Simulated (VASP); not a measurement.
# TiO (F-43m) in VASP: notebook

TiO is run at these levels: r2SCAN; tasks: single point.

Everything below comes from runs of VASP 6.6.1. Logs are shortened: lines on timing, memory, paths and dates and some standing lists are left out, and cuts for length are marked.

**1. The cell of the first run**

The structure is cubic, space group F-43m (No. 216). Conventional cell: a = 4.610 Å, b = 4.610 Å, c = 4.610 Å, α = 90.00°, β = 90.00°, γ = 90.00°. Within 2.6 Å of Ti (site symmetry -43m) lie 4 O at 2.00 Å. O (site symmetry -43m) has 4 Ti at 2.00 Å within 2.6 Å.

**2. Single point, r2SCAN, collinear spin**

POSCAR

```
TiO
1.0
    0.0000000000      2.3051679817      2.3051679817
    2.3051679817      0.0000000000      2.3051679817
    2.3051679817      2.3051679817      0.0000000000
Ti O
1 1
Direct
    0.0000000000      0.0000000000      0.0000000000
    0.2500000000      0.2500000000      0.2500000000
```

INCAR.step1

```
SYSTEM = TiO
PREC = Accurate
ENCUT = 520
ISMEAR = 0
SIGMA = 0.1
LREAL = .FALSE.
LASPH = .TRUE.
NELM = 150
ISPIN = 2
MAGMOM = 0.48 0.03
NUPDOWN = 0.75
LMAXMIX = 4
NBANDS = 20
GGA = PE
ALGO = Normal
EDIFF = 1E-4
LWAVE = .TRUE.
LCHARG = .FALSE.
```

INCAR.step2

```
SYSTEM = TiO
PREC = Accurate
ENCUT = 520
EDIFF = 1E-7
ISMEAR = 0
SIGMA = 0.1
LREAL = .FALSE.
LASPH = .TRUE.
NELM = 150
ALGO = Normal
ISIF = 2
LWAVE = .FALSE.
LCHARG = .FALSE.
ISPIN = 2
MAGMOM = 0.48 0.03
LORBIT = 11
NUPDOWN = 0.75
LMAXMIX = 4
METAGGA = R2SCAN
LMIXTAU = .TRUE.
NBANDS = 20
ISTART = 1
```

KPOINTS

```
regular mesh
0
G
  16 16 16
  0 0 0
```

Potentials or basis: VASP PAW PBE potentials, release 64 (Ti_sv, O).

Command:

```
$ cat potpaw_PBE.64/Ti_sv/POTCAR potpaw_PBE.64/O/POTCAR > POTCAR
$ cp INCAR.step1 INCAR
$ mpirun -np 1 vasp_std > vasp.out
$ cp INCAR.step2 INCAR
$ mpirun -np 1 vasp_std > vasp.out
```

OUTCAR:

```text
SYSTEM = TiO
   PREC = Accurate
   ENCUT = 520
   EDIFF = 1E-7
   ISMEAR = 0
   LREAL = .FALSE.
   LASPH = .TRUE.
   NELM = 150
   ISIF = 2
   ISPIN = 2
   LORBIT = 11
   NUPDOWN = 0.75
   METAGGA = R2SCAN
   ISTART = 1

 ion  position               nearest neighbor table
   1  0.000  0.000  0.000-   2 2.00   2 2.00   2 2.00   2 2.00
   2  0.250  0.250  0.250-   1 2.00   1 2.00   1 2.00   1 2.00

  LATTYP: Found a face centered cubic cell.
 ALAT       =     4.6103359634

  Lattice vectors:

 A1 = (   0.0000000000,   2.3051679817,   2.3051679817)
 A2 = (   2.3051679817,   0.0000000000,   2.3051679817)
 A3 = (   2.3051679817,   2.3051679817,   0.0000000000)

Analysis of symmetry for initial positions (statically):
=====================================================================
 Subroutine PRICEL returns:
 Original cell was already a primitive cell.

 Routine SETGRP: Setting up the symmetry group for a
 face centered cubic supercell.

 Subroutine GETGRP returns: Found 24 space group operations
 (whereof 24 operations were pure point group operations)
 out of a pool of 48 trial point group operations.

The static configuration has the point symmetry T_d .

Analysis of symmetry for dynamics (positions and initial velocities):
=====================================================================
 Subroutine PRICEL returns:
 Original cell was already a primitive cell.

 Routine SETGRP: Setting up the symmetry group for a
 face centered cubic supercell.

 Subroutine GETGRP returns: Found 24 space group operations
 (whereof 24 operations were pure point group operations)
 out of a pool of 48 trial point group operations.

The dynamic configuration has the point symmetry T_d .

Analysis of structural, dynamic, and magnetic symmetry:
=====================================================================
 Subroutine PRICEL returns:
 Original cell was already a primitive cell.

 Routine SETGRP: Setting up the symmetry group for a
 face centered cubic supercell.

 Subroutine GETGRP returns: Found 24 space group operations
 (whereof 24 operations were pure point group operations)
 out of a pool of 48 trial point group operations.

The overall configuration has the point symmetry T_d .

 Subroutine INISYM returns: Found 24 space group operations
 (whereof 24 operations are pure point group operations),
 and found     1 'primitive' translations

----------------------------------------------------------------------------------------

                                     Primitive cell

  volume of cell :      24.4984

  direct lattice vectors                    reciprocal lattice vectors
     0.000000000  2.305167982  2.305167982    -0.216903932  0.216903932  0.216903932
     2.305167982  0.000000000  2.305167982     0.216903932 -0.216903932  0.216903932
     2.305167982  2.305167982  0.000000000     0.216903932  0.216903932 -0.216903932

  length of vectors
     3.259999823  3.259999823  3.259999823     0.375688631  0.375688631  0.375688631

  position of ions in fractional coordinates (direct lattice)
     0.000000000  0.000000000  0.000000000
     0.250000000  0.250000000  0.250000000

  ion indices of the primitive-cell ions
   primitive index   ion index
                 1           1
                 2           2

----------------------------------------------------------------------------------------

 KPOINTS: regular mesh

Automatic generation of k-mesh.
 Grid dimensions read from file:
 generate k-points for:   16   16   16

 Generating k-lattice:

  Cartesian coordinates                     Fractional coordinates (reciprocal lattice)
    -0.013556496  0.013556496  0.013556496     0.062500000  0.000000000  0.000000000
     0.013556496 -0.013556496  0.013556496     0.000000000  0.062500000  0.000000000
     0.013556496  0.013556496 -0.013556496     0.000000000  0.000000000  0.062500000

  Length of vectors
     0.023480539  0.023480539  0.023480539

  Shift w.r.t. Gamma in fractional coordinates (k-lattice)
     0.000000000  0.000000000  0.000000000

 Subroutine IBZKPT returns following result:
 ===========================================

 Found    145 irreducible k-points:

 Following reciprocal coordinates:
            Coordinates               Weight
  0.000000  0.000000  0.000000      1.000000
  0.062500  0.000000  0.000000      8.000000
  0.125000  0.000000  0.000000      8.000000
  0.187500  0.000000  0.000000      8.000000
  0.250000  0.000000  0.000000      8.000000
  0.312500  0.000000  0.000000      8.000000
[... 16 lines left out ...]
 -0.125000  0.062500  0.000000     24.000000
 -0.062500  0.062500  0.000000     12.000000
 [... further k-points ...]
   k-points           NKPTS =    145   k-points in BZ     NKDIM =    145   number of bands    NBANDS=     20
   number of dos      NEDOS =    301   number of ions     NIONS =      2
   total plane-waves  NPLWV =  13824
   dimension x,y,z NGX =    24 NGY =   24 NGZ =   24
   dimension x,y,z NGXF=    48 NGYF=   48 NGZF=   48
   ions per type =               1   1
   NGX,Y,Z   is equivalent  to a cutoff of  12.24, 12.24, 12.24 a.u.
   NGXF,Y,Z  is equivalent  to a cutoff of  24.48, 24.48, 24.48 a.u.
 SYSTEM =  TiO
   PREC   = accura    normal or accurate (medium, high low for compatibility)
   ISTART =      1    job   : 0-new  1-cont  2-samecut
   ICHARG =      0    charge: 1-file 2-atom 10-const
   ISPIN  =      2    spin polarized calculation?
   LNONCOLLINEAR =      F non collinear calculations
   LSORBIT =      F    spin-orbit coupling
   LASPH  =      T    aspherical Exc in radial PAW
   ENCUT  =  520.0 eV  38.22 Ry    6.18 a.u.   6.06  6.06  6.06*2*pi/ulx,y,z
   NELM   =    150;   NELMIN=  2; NELMDL=  0     # of ELM steps
   EDIFF  = 0.1E-06   stopping-criterion for ELM
   LREAL  =      F    real-space projection
   EDIFFG = 0.1E-05   stopping-criterion for IOM
   NSW    =      0    number of steps for IOM
   IBRION =     -1    ionic relax: 0-MD 1-quasi-New 2-CG
   NFREE  =      0    steps in history (QN), initial steepest desc. (CG)
   ISIF   =      2    stress and relaxation
   ISYM   =      2    0-nonsym 1-usesym 2-fastsym
   POTIM  = 0.5000    time-step for ionic-motion
   TEBEG  =    0.0;   TEEND  =   0.0 temperature during run
   PSTRESS=    0.0 pullay stress
   NELECT =      18.0000    total number of electrons
   NUPDOWN=       0.7500    fix difference up-down
   EMIN   =  10.00;   EMAX   =-10.00  energy-range for DOS
   EFERMI =   0.00;   METHOD = LEGACY
   ISMEAR =     0;   SIGMA  =   0.10  broadening in eV -4-tet -1-fermi 0-gaus
   EFERMI_NEDOS =   21; number of points for ismear=-14 and -15
   IALGO  =     38    algorithm
   IMIX   =      4    mixing-type and parameters
     AMIX     =   0.40;   BMIX     =  1.00
     AMIX_MAG =   1.60;   BMIX_MAG =  1.00
  volume/ion in A,a.u.               =      12.25        82.66
  Fermi-wavevector in a.u.,A,eV,Ry     =   1.477247  2.791592 29.691428  2.182258
  Thomas-Fermi vector in A             =   2.591674
   LORBIT       =     11    0 simple, 1 ext, 2 COOP (PROOUT), +10 PAW based schemes
   METAGGA = R2SCAN    functional components
   LHFCALC =     F    Hartree Fock is set to
   AEXX    =    0.0000 exact exchange contribution
   IVDW    =     0    specifies the selected vdW correction
   LEPSILON=     F    determine dielectric tensor
   LRPA    =     F    only Hartree local field effects (RPA)
 spin polarized calculation
 Gauss-broadening in eV      SIGMA  =   0.10
  energy-cutoff  :      520.00
  volume of cell :       24.50
 maximum number of plane-waves:       684
   NGX = 13   NGY = 13   NGZ = 13

 number of electron      17.9999994 magnetization       0.7500000

 Free energy of the ion-electron system (eV)
  ---------------------------------------------------
  ext. energy  EPLUGINS =         0.00000000
  ---------------------------------------------------
  free energy    TOTEN  =       -23.61808310 eV

  energy without entropy =      -23.60838359  energy(sigma->0) =      -23.61323335

 E-fermi :   8.6735     XC(G=0): -12.0923

 val. band max:        8.9440460887   @ k =   0.2500   0.0000   0.0000
 cond. band min:       8.6849177171   @ k =   0.5000   0.1875   0.0625
 fundamental gap:     -0.2591283716
 Fermi energy:         8.9479082649

 spin component 1

 k-point     1 :       0.0000    0.0000    0.0000
  band No.  band energies     occupation
      1     -51.8193      1.00000
      2     -26.9410      1.00000
      3     -26.9410      1.00000
      4     -26.9410      1.00000
      5     -13.9439      1.00000
      6       1.1026      1.00000
[... 12 lines left out ...]
     19      28.8658      0.00000
     20      28.8658      0.00000
[... 507 lines left out ...]
 k-point    24 :      -0.0625    0.0625    0.0000
  band No.  band energies     occupation
      1     -51.8153      1.00000
      2     -26.9785      1.00000
      3     -26.9499      1.00000
      4     -26.9436      1.00000
      5     -13.8800      1.00000
      6       0.9503      1.00000
[... 12 lines left out ...]
     19      27.9414      0.00000
     20      29.2119      0.00000

 [... further k-points ...]

 spin component 2

 k-point     1 :       0.0000    0.0000    0.0000
  band No.  band energies     occupation
      1     -51.0760      1.00000
      2     -26.1951      1.00000
      3     -26.1951      1.00000
      4     -26.1950      1.00000
      5     -13.8655      1.00000
      6       1.2547      1.00000
[... 12 lines left out ...]
     19      29.3337      0.00000
     20      29.3337      0.00000
[... 507 lines left out ...]
 k-point    24 :      -0.0625    0.0625    0.0000
  band No.  band energies     occupation
      1     -51.0719      1.00000
      2     -26.2347      1.00000
      3     -26.2042      1.00000
      4     -26.1978      1.00000
      5     -13.8010      1.00000
      6       1.1148      1.00000
[... 12 lines left out ...]
     19      28.3963      0.00000
     20      29.6612      0.00000

 [... further k-points ...]

------------------------ aborting loop because EDIFF is reached ----------------------------------------

  FORCE on cell =-STRESS in cart. coord.  units (eV):
  Direction    XX          YY          ZZ          XY          YZ          ZX
  --------------------------------------------------------------------------------------
  -------------------------------------------------------------------------------------
  Total        0.3442955      0.3442955      0.3442955     -0.0000000      0.0000000     -0.0000000
  in kB       22.5166734     22.5166734     22.5166734     -0.0000000      0.0000000     -0.0000000
  external PRESSURE =      22.5166734 kB  Pullay stress =       0.0000000 kB

 VOLUME and BASIS-vectors are now :
 -----------------------------------------------------------------------------
  energy-cutoff  :      520.00
  volume of cell :       24.50
      direct lattice vectors                 reciprocal lattice vectors
     0.000000000  2.305167982  2.305167982    -0.216903932  0.216903932  0.216903932
     2.305167982  0.000000000  2.305167982     0.216903932 -0.216903932  0.216903932
     2.305167982  2.305167982  0.000000000     0.216903932  0.216903932 -0.216903932

 POSITION                                       TOTAL-FORCE (eV/Angst)
 -----------------------------------------------------------------------------------
      0.00000      0.00000      0.00000        -0.000000     -0.000000     -0.000000
      1.15258      1.15258      1.15258         0.000000      0.000000      0.000000
 -----------------------------------------------------------------------------------
    total drift:                                0.000000      0.000000      0.000000

  FREE ENERGIE OF THE ION-ELECTRON SYSTEM (eV)
  ---------------------------------------------------
  free  energy   TOTEN  =       -23.6180831017 eV

  energy  without entropy=      -23.6083835914  energy(sigma->0) =      -23.61323335

 total charge

# of ion       s       p       d       tot
------------------------------------------
    1        2.159   6.175   1.943  10.277
    2        1.573   3.530   0.000   5.103
--------------------------------------------------
tot          3.732   9.705   1.943  15.380

 magnetization (x)

# of ion       s       p       d       tot
------------------------------------------
    1        0.009   0.009   0.557   0.575
    2        0.004   0.012   0.000   0.015
--------------------------------------------------
tot          0.013   0.020   0.557   0.591
```

Run time: 2.3 min. Hardware: 1 thread of Intel Xeon 6975P-C (Granite Rapids), shared host; peak memory 0.24 GiB.

Results:

| Item | Value |
| --- | --- |
| Free energy | -23.6181 eV |
| Pressure | 2.3 GPa |
| Net moment | 0.75 μB per cell |
| Site moments | Ti +0.57; O +0.01 μB |
| Valence electrons inside the program's atomic spheres | Ti 10.28; O 5.10 |

Caveat: the PAW data sets were made with another functional, which shifts forces and pressure a little; the total moment is fixed, so each spin has its own Fermi level and the state may be an excited one.

**3. Single point, r2SCAN**

POSCAR

```
TiO
1.0
    0.0000000000      2.3040873622      2.3040873622
    2.3040873622      0.0000000000      2.3040873622
    2.3040873622      2.3040873622      0.0000000000
Ti O
1 1
Direct
    0.0000000000      0.0000000000      0.0000000000
    0.2500000000      0.2500000000      0.2500000000
```

INCAR.step1

```
SYSTEM = TiO
PREC = Accurate
ENCUT = 1480
ISMEAR = 0
SIGMA = 0.1
LREAL = .FALSE.
LASPH = .TRUE.
NELM = 120
NBANDS = 16
GGA = PE
ALGO = Normal
EDIFF = 1E-5
LWAVE = .TRUE.
LCHARG = .FALSE.
GGA_COMPAT = .FALSE.
```

INCAR.step2

```
SYSTEM = TiO
PREC = Accurate
ENCUT = 1480
EDIFF = 1E-6
ISMEAR = 0
SIGMA = 0.1
LREAL = .FALSE.
LASPH = .TRUE.
NELM = 120
ALGO = Normal
ISIF = 2
LWAVE = .FALSE.
LCHARG = .FALSE.
METAGGA = R2SCAN
LMIXTAU = .TRUE.
NBANDS = 16
ISTART = 1
GGA_COMPAT = .FALSE.
```

KPOINTS is that of step 2.

Potentials or basis: VASP PAW PBE potentials, release 64 (Ti_sv, O_h).

Command:

```
$ cat potpaw_PBE.64/Ti_sv/POTCAR potpaw_PBE.64/O_h/POTCAR > POTCAR
$ cp INCAR.step1 INCAR
$ mpirun -np 1 vasp_std > vasp.out
$ cp INCAR.step2 INCAR
$ mpirun -np 1 vasp_std > vasp.out
```

It took 8.9 min on 1 thread of Intel Xeon 6975P-C (Granite Rapids), shared host; peak memory 0.48 GiB.

It converged, with:

```yaml
Free_energy: -23.6591 eV
Pressure: 1.3 GPa
Band_gap_on_the_k_mesh: zero (bands 9 and 10 overlap by 0.59 eV)
```

Levels at points of the mesh, in eV from the Fermi level:
```tsv
k point	band 5	band 6	band 7	band 8	band 9	band 10	band 11	band 12	band 13	band 14
(0.00, 0.00, 0.00)	-22.90	-7.83	-7.83	-7.83	-1.29	0.53	0.53	3.26	3.26	3.26
(0.50, 0.00, 0.00)	-22.32	-8.25	-7.42	-7.42	-0.13	0.79	0.79	2.34	2.34	4.97
(0.50, 0.50, 0.00)	-22.14	-8.76	-6.82	-6.82	-1.86	0.60	1.41	1.83	1.83	6.76
```

Caveat: the PAW data sets were made with another functional, which shifts forces and pressure a little; semilocal functionals often make such compounds metallic where correlation or magnetic order opens a gap, which also shifts bond lengths.
